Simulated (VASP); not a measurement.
# Li (Cmcm) in VASP: a series of runs, part 2 of 2

VASP 6.6.1. The steps go on from the part before.

## Step 3: Single point, r2SCAN (strain -0.0300 x Voigt [0, 1, 0, 0, 0, 0])

Input file POSCAR:

```
Li
1.0
    3.1110021516      0.0000000000      0.0000000000
   -1.5555010758      2.6133806877      0.0000000000
    0.0000000000      0.0000000000      5.0930000000
Li
2
Direct
    0.3333333333      0.6666666667      0.2500000000
    0.6666666667      0.3333333333      0.7500000000
```

Input file INCAR.step1:

```
PREC     = Accurate       # precision mode
ENCUT    = 520            # plane-wave cutoff, eV
ISMEAR   = 0              # smearing method
SIGMA    = 0.15           # smearing width, eV
LREAL    = F              # projectors in reciprocal space
LASPH    = T              # aspherical terms in the spheres
NELM     = 100            # most SCF steps
NBANDS   = 10             # bands
GGA      = PE             # functional
ALGO     = Normal         # electronic algorithm
EDIFF    = 1E-4           # SCF threshold, eV
LWAVE    = T              # write WAVECAR
LCHARG   = F              # write CHGCAR
```

Input file INCAR.step2:

```
PREC     = Accurate       # precision mode
ENCUT    = 520            # plane-wave cutoff, eV
EDIFF    = 1E-6           # SCF threshold, eV
ISMEAR   = 0              # smearing method
SIGMA    = 0.15           # smearing width, eV
LREAL    = F              # projectors in reciprocal space
LASPH    = T              # aspherical terms in the spheres
NELM     = 100            # most SCF steps
ALGO     = Normal         # electronic algorithm
ISIF     = 2              # what is computed and relaxed
LWAVE    = F              # write WAVECAR
LCHARG   = F              # write CHGCAR
METAGGA  = R2SCAN         # meta-GGA
LMIXTAU  = T            
NBANDS   = 10             # bands
ISTART   = 1
```

Input file KPOINTS:

```
Automatic mesh
0
Gamma
  18 18 10
```

Potentials or basis: VASP PAW PBE potentials, release 64 (Li_sv).

Run with:

```console
> cat potpaw_PBE.64/Li_sv/POTCAR > POTCAR
> cp INCAR.step1 INCAR
> mpirun -np 1 vasp_std > vasp.out
> cp INCAR.step2 INCAR
> mpirun -np 1 vasp_std > vasp.out
```

OUTCAR:

```text
PREC = Accurate
   ENCUT = 520
   EDIFF = 1E-6
   ISMEAR = 0
   LREAL = F
   LASPH = T
   NELM = 100
   ISIF = 2
   METAGGA = R2SCAN
   ISTART = 1

 ion  position               nearest neighbor table
   1  0.333  0.667  0.250-
   2  0.667  0.333  0.750-

  Warning from LATTYP: Monoclinic adjustment (A1->A3, A2->A1, A3->A2)!
  LATTYP: Found a base centered orthorhombic cell.
 ALAT       =     3.1110021516
 B/A-ratio  =     1.6800892834
[... 493 lines left out ...]
      2     -47.5083      2.00000
      3      -2.1683      2.00000
      4       1.8982      0.00000
      5       3.8388      0.00000
      6       8.3000      0.00000
      7      10.7678      0.00000
      8      12.8888      0.00000
      9      13.3843      0.00000
     10      15.3681      0.00000

 [... further k-points ...]
[... 5 lines left out ...]
  --------------------------------------------------------------------------------------
  -------------------------------------------------------------------------------------
  Total       -0.0015828      0.0707447     -0.0482032      0.0000000     -0.0000000      0.0000000
  in kB       -0.0612420      2.7373349     -1.8651332      0.0000000     -0.0000000      0.0000000
  external PRESSURE =       0.2703199 kB  Pullay stress =       0.0000000 kB

 VOLUME and BASIS-vectors are now :
 -----------------------------------------------------------------------------
  energy-cutoff  :      520.00
  volume of cell :       41.41
      direct lattice vectors                 reciprocal lattice vectors
     3.111002152  0.000000000  0.000000000     0.321439829  0.191323064  0.000000000
    -1.555501076  2.613380688  0.000000000     0.000000000  0.382646128  0.000000000
     0.000000000  0.000000000  5.093000000     0.000000000  0.000000000  0.196347929

 POSITION                                       TOTAL-FORCE (eV/Angst)
 -----------------------------------------------------------------------------------
     -0.00000      1.74225      1.27325        -0.000000     -0.012343     -0.000000
      1.55550      0.87113      3.81975         0.000000      0.012343      0.000000
 -----------------------------------------------------------------------------------
    total drift:                                0.000000     -0.000000      0.000000

  FREE ENERGIE OF THE ION-ELECTRON SYSTEM (eV)
  ---------------------------------------------------
  free  energy   TOTEN  =        -4.7709087688 eV

  energy  without entropy=       -4.7608591233  energy(sigma->0) =       -4.76588395
```

OUTCAR.step1:

```text
PREC = Accurate
   ENCUT = 520
   ISMEAR = 0
   LREAL = F
   LASPH = T
[... 537 lines left out ...]
 -----------------------------------------------------------------------------------
     -0.00000      1.74225      1.27325        -0.000000     -0.011819     -0.000000
      1.55550      0.87113      3.81975         0.000000      0.011819      0.000000
 -----------------------------------------------------------------------------------
    total drift:                                0.000000     -0.000000      0.000000

  FREE ENERGIE OF THE ION-ELECTRON SYSTEM (eV)
  ---------------------------------------------------
  free  energy   TOTEN  =        -3.8162151226 eV

  energy  without entropy=       -3.8052733933  energy(sigma->0) =       -3.81074426
```

OSZICAR.step1:

```text
N       E                     dE             d eps       ncg     rms          rms(c)
DAV:   1     0.180207077444E+02    0.18021E+02   -0.32484E+03 10944   0.564E+02
DAV:   2    -0.102610579234E+01   -0.19047E+02   -0.18513E+02 13778   0.111E+02
DAV:   3    -0.376835801125E+01   -0.27423E+01   -0.27213E+01 18334   0.322E+01
DAV:   4    -0.381927628470E+01   -0.50918E-01   -0.50821E-01 14180   0.471E+00
DAV:   5    -0.381971161022E+01   -0.43533E-03   -0.43530E-03 14718   0.452E-01    0.325E-01
DAV:   6    -0.381734764734E+01    0.23640E-02   -0.63049E-04 19296   0.116E-01    0.184E-01
DAV:   7    -0.381621478024E+01    0.11329E-02   -0.12676E-03 21134   0.162E-01    0.372E-02
DAV:   8    -0.381621512261E+01   -0.34238E-06   -0.14633E-05  7922   0.376E-02
   1 F= -.38162151E+01 E0= -.38107443E+01  d E =-.109417E-01
```

It took 9.8 min on 1 thread of Intel Xeon Platinum 8488C (Sapphire Rapids), shared host; peak memory 0.29 GiB.

Results:

```yaml
Free_energy: -4.7709 eV
Largest_force: 0.012 eV/Å
Band_gap_on_the_k_mesh: zero (bands 3 and 4 overlap by 5.04 eV)
```

Forces on the atoms (eV/Å):
```
Li   0.000 -0.012  0.000
Li   0.000  0.012  0.000
```

Levels at points of the mesh, in eV from the Fermi level:
| k point | band 1 | band 2 | band 3 | band 4 | band 5 | band 6 |
| --- | --- | --- | --- | --- | --- | --- |
| (0.00, 0.00, 0.00) | -48.10 | -48.08 | -3.84 | -0.10 | 2.94 | 13.59 |
| (0.50, 0.00, 0.00) | -48.08 | -48.08 | -0.10 | 1.08 | 4.93 | 6.06 |
| (0.00, 0.50, 0.00) | -48.08 | -48.08 | 0.09 | 1.29 | 5.22 | 6.27 |
| (0.00, 0.00, 0.50) | -48.09 | -48.09 | -2.67 | -2.67 | 8.25 | 8.25 |
| (0.50, 0.00, 0.50) | -48.08 | -48.08 | 0.71 | 0.71 | 3.65 | 3.65 |
| (0.00, 0.50, 0.50) | -48.08 | -48.08 | 0.90 | 0.90 | 3.89 | 3.89 |

Caveat: the cell differs from its parent crystal (strain -0.0300 x Voigt [0, 1, 0, 0, 0, 0]); the cutoff is under 1.25 times the usual one of these potentials, so pressure, stress and relaxed cells hold a basis-set (Pulay) error; the PAW data sets were made with another functional, which shifts forces and pressure a little.

## Step 4: Single point, r2SCAN (strain -0.0200 x Voigt [0, 1, 0, 0, 0, 0])

Input file POSCAR:

```
Li
1.0
    3.1110021516      0.0000000000      0.0000000000
   -1.5555010758      2.6403227566      0.0000000000
    0.0000000000      0.0000000000      5.0930000000
Li
2
Direct
    0.3333333333      0.6666666667      0.2500000000
    0.6666666667      0.3333333333      0.7500000000
```

Input file INCAR.step1:

```
ALGO = Normal ; EDIFF = 1E-4
ENCUT = 520 ; GGA = PE
ISMEAR = 0 ; LASPH = True
LCHARG = False ; LREAL = False
LWAVE = True ; NBANDS = 10
NELM = 100 ; PREC = Accurate
SIGMA = 0.15
```

Input file INCAR.step2:

```
ALGO = Normal ; EDIFF = 1E-6
ENCUT = 520 ; ISIF = 2
ISMEAR = 0 ; ISTART = 1
LASPH = True ; LCHARG = False
LMIXTAU = True ; LREAL = False
LWAVE = False ; METAGGA = R2SCAN
NBANDS = 10 ; NELM = 100
PREC = Accurate ; SIGMA = 0.15
```

Input file KPOINTS:

```
k-points
0
Gamma
  18 18 10
```

Run with:

```console
> cat potpaw_PBE.64/Li_sv/POTCAR > POTCAR
> cp INCAR.step1 INCAR
> mpirun -np 1 vasp_std > vasp.out
> cp INCAR.step2 INCAR
> mpirun -np 1 vasp_std > vasp.out
```

It took 7.6 min on 1 thread of Intel Xeon Platinum 8488C (Sapphire Rapids), shared host; peak memory 0.29 GiB.

Results (log left out):

| Property | Result |
| --- | --- |
| Free energy | -4.7727 eV |
| Largest force | 0.009 eV/Å |
| Band gap on the k mesh | zero (bands 3 and 4 overlap by 5.00 eV) |

Forces in eV/Å, atoms in the order of the input:
```
Li   0.000 -0.009  0.000
Li   0.000  0.009  0.000
```

Levels at points of the mesh, in eV from the Fermi level:
```csv
k point,band 1,band 2,band 3,band 4,band 5,band 6,band 7,band 8
"(0.00, 0.00, 0.00)",-48.13,-48.11,-3.82,-0.07,2.95,13.52,13.83,14.90
"(0.50, 0.00, 0.00)",-48.11,-48.10,-0.09,1.08,4.94,6.06,6.55,8.23
"(0.00, 0.50, 0.00)",-48.11,-48.10,0.03,1.22,5.12,6.20,6.67,8.27
"(0.00, 0.00, 0.50)",-48.12,-48.12,-2.65,-2.65,8.27,8.27,14.52,14.52
"(0.50, 0.00, 0.50)",-48.11,-48.11,0.72,0.72,3.64,3.64,10.84,10.84
"(0.00, 0.50, 0.50)",-48.11,-48.11,0.85,0.85,3.80,3.80,10.38,10.38
```

Caveat: the cell differs from its parent crystal (strain -0.0200 x Voigt [0, 1, 0, 0, 0, 0]); the cutoff is under 1.25 times the usual one of these potentials, so pressure, stress and relaxed cells hold a basis-set (Pulay) error; the PAW data sets were made with another functional, which shifts forces and pressure a little.

## Step 5: Overview

| cell | gap on the mesh (eV) | largest force (eV/Å) |
| --- | --- | --- |
| a = 3.111, b = 3.018, c = 5.093 Å, angles 90.0, 90.0, 121.0°, 2 atoms | none | 0.02 |
| a = 3.111, b = 3.041, c = 5.093 Å, angles 90.0, 90.0, 120.8°, 2 atoms | none | 0.01 |
| a = 3.111, b = 3.064, c = 5.093 Å, angles 90.0, 90.0, 120.5°, 2 atoms | none | 0.01 |

Alike in all rows: task single point; level r2SCAN; potentials or basis VASP PAW PBE potentials, release 64 (Li_sv); no spin polarisation; k mesh 18 × 18 × 10; cutoff (eV) 520; smearing gaussian 0.15 eV.

Caveats: the cutoff is under 1.25 times the usual one of these potentials, so pressure, stress and relaxed cells hold a basis-set (Pulay) error; the PAW data sets were made with another functional, which shifts forces and pressure a little.

Absolute energies hang on the potentials; compare differences alone.
